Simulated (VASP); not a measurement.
## BP: single point with PBEsol

Crystal: BP.

```xyz
2
Lattice="0.0000 2.2690 2.2690 2.2690 0.0000 2.2690 2.2690 2.2690 0.0000" Properties=species:S:1:pos:R:3 pbc="T T T"
P     3.4011    3.3991    3.4266
B     0.0149   -0.0276   -0.0015
```

```
Program             : VASP 6.6.1
Task                : single point
Functional          : PBEsol
Potentials or basis : VASP PAW PBE potentials, release 64 (P, B)
Cutoff              : 500 eV
k mesh              : 7 × 7 × 7
Occupations         : gaussian, width 0.1 eV
Spin                : no spin polarisation
```

```
Pressure               : -1.7 GPa
Largest force          : 0.676 eV/Å
Band gap on the k mesh : 0.78 eV, indirect (least direct gap 2.80 eV)
```

Forces on the atoms (eV/Å):
```
P    0.296 -0.415 -0.444
B   -0.296  0.415  0.444
```

Stress tensor (GPa, compression positive):
```
-1.66  1.18  1.10
 1.18 -1.69 -0.77
 1.10 -0.77 -1.70
```

Levels at points of the mesh, in eV from the valence-band top:
```tsv
k point	band 1	band 2	band 3	band 4	band 5	band 6	band 7	band 8
(0.00, 0.00, 0.00)	-15.84	-0.54	-0.47	0.00	2.80	3.10	3.15	7.00
```

It took 9.7 s on 1 thread of Intel(R) Xeon(R) 6975P-C (Granite Rapids), with other jobs on the host, peak memory 0.16 GiB.

Caveat: the PAW data sets were made with another functional, which shifts forces and pressure a little. A k mesh can miss the band edges.
